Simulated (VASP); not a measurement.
# Re (P6_3/mmc) in VASP: single point with PBEsol

Aim: the single point of Re with PBEsol.

All numbers are computed with VASP 6.6.1; they aren't measurements. Logs are shortened: lines on timing, memory, paths and dates and some standing lists are left out, and cuts for length are marked.

## 1. The cell of the first run

It takes space group P6_3/mmc (No. 194, hexagonal). The conventional cell has a = 2.761 Å, b = 2.761 Å, c = 4.458 Å, α = 90.00°, β = 90.00°, γ = 120.00°. Within 3.6 Å of Re (site symmetry -6m2) lie 12 Re at 2.74 to 2.76 Å.

## 2. Single point, PBEsol

The input, INCAR:

```
SYSTEM = Re
PREC     = Accurate       ! precision mode
ENCUT    = 600            ! plane-wave cutoff, eV
EDIFF    = 1E-6           ! SCF threshold, eV
ISMEAR   = 0              ! smearing method
SIGMA    = 0.05           ! smearing width, eV
LREAL    = .False.        ! projectors in reciprocal space
LASPH    = .True.         ! aspherical terms in the spheres
NELM     = 120            ! most SCF steps
ALGO     = Normal         ! electronic algorithm
ISIF     = 2              ! what is computed and relaxed
LWAVE    = .False.        ! write WAVECAR
LCHARG   = .False.        ! write CHGCAR
GGA      = PS             ! functional
NBANDS   = 14             ! bands
GGA_COMPAT= .False.
```

The input, KPOINTS:

```
Automatic mesh
0
Gamma
  17 17 9
  0 0 0
```

The input, POSCAR:

```
Re
1.0
    2.7608000000      0.0000000000      0.0000000000
   -1.3804000000      2.3909229348      0.0000000000
    0.0000000000      0.0000000000      4.4582000000
Re
2
Direct
    0.3333333333      0.6666666667      0.2500000000
    0.6666666667      0.3333333333      0.7500000000
```

Potentials or basis: VASP PAW PBE potentials, release 64 (Re).

Launch:

```bash
> cat potpaw_PBE.64/Re/POTCAR > POTCAR
> mpirun -np 1 vasp_std > vasp.out
```

OUTCAR:

```text
SYSTEM = Re
   PREC = Accurate
   ENCUT = 600
   EDIFF = 1E-6
   ISMEAR = 0
   LREAL = .False.
   LASPH = .True.
   NELM = 120
   ISIF = 2
   GGA = PS

 ion  position               nearest neighbor table
   1  0.333  0.667  0.250-   2 2.74   2 2.74   2 2.74   2 2.74   2 2.74   2 2.74
   2  0.667  0.333  0.750-   1 2.74   1 2.74   1 2.74   1 2.74   1 2.74   1 2.74

  LATTYP: Found a hexagonal cell.
 ALAT       =     2.7608000000
 C/A-ratio  =     1.6148217908

  Lattice vectors:

 A1 = (   2.7608000000,   0.0000000000,   0.0000000000)
 A2 = (  -1.3804000000,   2.3909229348,   0.0000000000)
 A3 = (   0.0000000000,   0.0000000000,   4.4582000000)

Analysis of symmetry for initial positions (statically):
=====================================================================
 Subroutine PRICEL returns:
 Original cell was already a primitive cell.

 Routine SETGRP: Setting up the symmetry group for a
 hexagonal supercell.

 Subroutine GETGRP returns: Found 24 space group operations
 (whereof 12 operations were pure point group operations)
 out of a pool of 24 trial point group operations.

The static configuration has the point symmetry D_3d.
 The point group associated with its full space group is D_6h.

Analysis of symmetry for dynamics (positions and initial velocities):
=====================================================================
 Subroutine PRICEL returns:
 Original cell was already a primitive cell.

 Routine SETGRP: Setting up the symmetry group for a
 hexagonal supercell.

 Subroutine GETGRP returns: Found 24 space group operations
 (whereof 12 operations were pure point group operations)
 out of a pool of 24 trial point group operations.

The dynamic configuration has the point symmetry D_3d.
 The point group associated with its full space group is D_6h.

 Subroutine INISYM returns: Found 24 space group operations
 (whereof 12 operations are pure point group operations),
 and found     1 'primitive' translations

----------------------------------------------------------------------------------------

                                     Primitive cell

  volume of cell :      29.4280

  direct lattice vectors                    reciprocal lattice vectors
     2.760800000  0.000000000  0.000000000     0.362213851  0.209124264  0.000000000
    -1.380400000  2.390922935  0.000000000     0.000000000  0.418248529  0.000000000
     0.000000000  0.000000000  4.458200000     0.000000000  0.000000000  0.224305774

  length of vectors
     2.760800000  2.760800000  4.458200000     0.418248529  0.418248529  0.224305774
[... 93 lines left out ...]
   NUPDOWN=      -1.0000    fix difference up-down
   EMIN   =  10.00;   EMAX   =-10.00  energy-range for DOS
   EFERMI =   0.00;   METHOD = LEGACY
   ISMEAR =     0;   SIGMA  =   0.05  broadening in eV -4-tet -1-fermi 0-gaus
   EFERMI_NEDOS =   21; number of points for ismear=-14 and -15
   IALGO  =     38    algorithm
   IMIX   =      4    mixing-type and parameters
     AMIX     =   0.40;   BMIX     =  1.00
     AMIX_MAG =   1.60;   BMIX_MAG =  1.00
  volume/ion in A,a.u.               =      14.71        99.29
  Fermi-wavevector in a.u.,A,eV,Ry     =   1.278000  2.415070 22.222174  1.633284
  Thomas-Fermi vector in A             =   2.410568
   LORBIT       =      0    0 simple, 1 ext, 2 COOP (PROOUT), +10 PAW based schemes
   GGA     = PS    functional components
   LHFCALC =     F    Hartree Fock is set to
   AEXX    =    0.0000 exact exchange contribution
   IVDW    =     0    specifies the selected vdW correction
   LEPSILON=     F    determine dielectric tensor
   LRPA    =     F    only Hartree local field effects (RPA)
 non-spin polarized calculation
 Gauss-broadening in eV      SIGMA  =   0.05
  energy-cutoff  :      600.00
  volume of cell :       29.43
 maximum number of plane-waves:      1008
 NGX is ok and might be reduce to    24

 number of electron      14.0000000 magnetization

 Free energy of the ion-electron system (eV)
  ---------------------------------------------------
  ext. energy  EPLUGINS =         0.00000000
  ---------------------------------------------------
  free energy    TOTEN  =       -26.73799707 eV

  energy without entropy =      -26.73608065  energy(sigma->0) =      -26.73703886

 E-fermi :   7.7014     XC(G=0): -13.8194

 val. band max:        7.6976241242   @ k =   0.3529   0.1176   0.3333
 cond. band min:       7.7031591473   @ k =   0.3529   0.1765   0.3333
 fundamental gap:      0.0055350232
 Fermi energy:         7.7013946989

 k-point     1 :       0.0000    0.0000    0.0000
  band No.  band energies     occupation
      1      -2.1807      2.00000
      2       1.0761      2.00000
      3       6.1318      2.00000
      4       6.1318      2.00000
      5       6.1347      2.00000
      6       6.9713      2.00000
      7       6.9713      2.00000
      8       7.9037      0.00000
      9       7.9037      0.00000
     10       8.3305      0.00000
     11      11.0881      0.00000
     12      11.0881      0.00000
     13      17.7151      0.00000
     14      21.8883      0.00000
[... 377 lines left out ...]
      1       0.9694      2.00000
      2       3.2964      2.00000
      3       3.7838      2.00000
      4       3.8452      2.00000
      5       5.7402      2.00000
      6       6.0097      2.00000
      7       7.2285      2.00000
      8       8.2170      0.00000
      9       9.6469      0.00000
     10      10.5936      0.00000
     11      11.6062      0.00000
     12      17.0733      0.00000
     13      17.9699      0.00000
     14      21.6118      0.00000

 [... further k-points ...]

------------------------ aborting loop because EDIFF is reached ----------------------------------------

  FORCE on cell =-STRESS in cart. coord.  units (eV):
  Direction    XX          YY          ZZ          XY          YZ          ZX
  --------------------------------------------------------------------------------------
  -------------------------------------------------------------------------------------
  Total       -0.7637852     -0.7637852     -0.7737050      0.0000000     -0.0000000      0.0000000
  in kB      -41.5835678    -41.5835678    -42.1236447      0.0000000     -0.0000000      0.0000000
  external PRESSURE =     -41.7635934 kB  Pullay stress =       0.0000000 kB

 VOLUME and BASIS-vectors are now :
 -----------------------------------------------------------------------------
  energy-cutoff  :      600.00
  volume of cell :       29.43
      direct lattice vectors                 reciprocal lattice vectors
     2.760800000  0.000000000  0.000000000     0.362213851  0.209124264  0.000000000
    -1.380400000  2.390922935  0.000000000     0.000000000  0.418248529  0.000000000
     0.000000000  0.000000000  4.458200000     0.000000000  0.000000000  0.224305774

 POSITION                                       TOTAL-FORCE (eV/Angst)
 -----------------------------------------------------------------------------------
     -0.00000      1.59395      1.11455         0.000000      0.000000      0.000000
      1.38040      0.79697      3.34365        -0.000000      0.000000      0.000000
 -----------------------------------------------------------------------------------
    total drift:                               -0.000000      0.000000     -0.000000

  FREE ENERGIE OF THE ION-ELECTRON SYSTEM (eV)
  ---------------------------------------------------
  free  energy   TOTEN  =       -26.7379970742 eV

  energy  without entropy=      -26.7360806469  energy(sigma->0) =      -26.73703886
```

OSZICAR:

```text
N       E                     dE             d eps       ncg     rms          rms(c)
DAV:   1     0.231345021603E+02    0.23135E+02   -0.72192E+03  9212   0.135E+03
DAV:   2    -0.270192672318E+02   -0.50154E+02   -0.44136E+02  7620   0.303E+02
DAV:   3    -0.282545496388E+02   -0.12353E+01   -0.12007E+01  7078   0.485E+01
DAV:   4    -0.282668188561E+02   -0.12269E-01   -0.12257E-01  7150   0.326E+00
DAV:   5    -0.282670525919E+02   -0.23374E-03   -0.23371E-03  7064   0.808E-01    0.444E+01
DAV:   6    -0.271224686911E+02    0.11446E+01   -0.93734E-01  8010   0.264E+01    0.180E+01
DAV:   7    -0.267520499166E+02    0.37042E+00   -0.59413E-01  8104   0.207E+01    0.548E-01
DAV:   8    -0.267387451322E+02    0.13305E-01   -0.87450E-03  7678   0.948E-01    0.183E-01
DAV:   9    -0.267380054503E+02    0.73968E-03   -0.37109E-04  7832   0.183E-01    0.435E-02
DAV:  10    -0.267379964709E+02    0.89794E-05   -0.59965E-05  7550   0.877E-02    0.193E-02
DAV:  11    -0.267379974847E+02   -0.10137E-05   -0.28212E-07  4316   0.238E-02    0.320E-03
DAV:  12    -0.267379970742E+02    0.41049E-06   -0.41559E-07  3642   0.117E-02
   1 F= -.26737997E+02 E0= -.26737039E+02  d E =-.191643E-02
```

stdout:

```text
POSCAR found type information on POSCAR Re
 POSCAR found :  1 types and       2 ions
 scaLAPACK will be used
 -----------------------------------------------------------------------------
|                                                                             |
|                                                                             |
|     You enforced a specific xc type in the INCAR file but a different       |
|     I HOPE YOU KNOW WHAT YOU ARE DOING!                                     |
|                                                                             |
 -----------------------------------------------------------------------------

 LDA part: xc-table for (Slater+PW92), standard interpolation
 POSCAR, INCAR and KPOINTS ok, starting setup
 FFT: planning ... GRIDC
 FFT: planning ... GRID_SOFT
 FFT: planning ... GRID
 WAVECAR not read
 entering main loop
```

Run time: 52 s. Hardware: 1 thread of Intel Xeon 8481C, shared host; peak memory 0.21 GiB.

What came out:

* Free energy: -26.7380 eV
* Pressure: -4.2 GPa
* Band gap on the k mesh: zero (bands 7 and 8 overlap by 3.11 eV)

Caveat: the cell stands under tension; the PAW data sets were made with another functional, which shifts forces and pressure a little; spin-orbit coupling is left out, which moves the levels of the heavy elements.
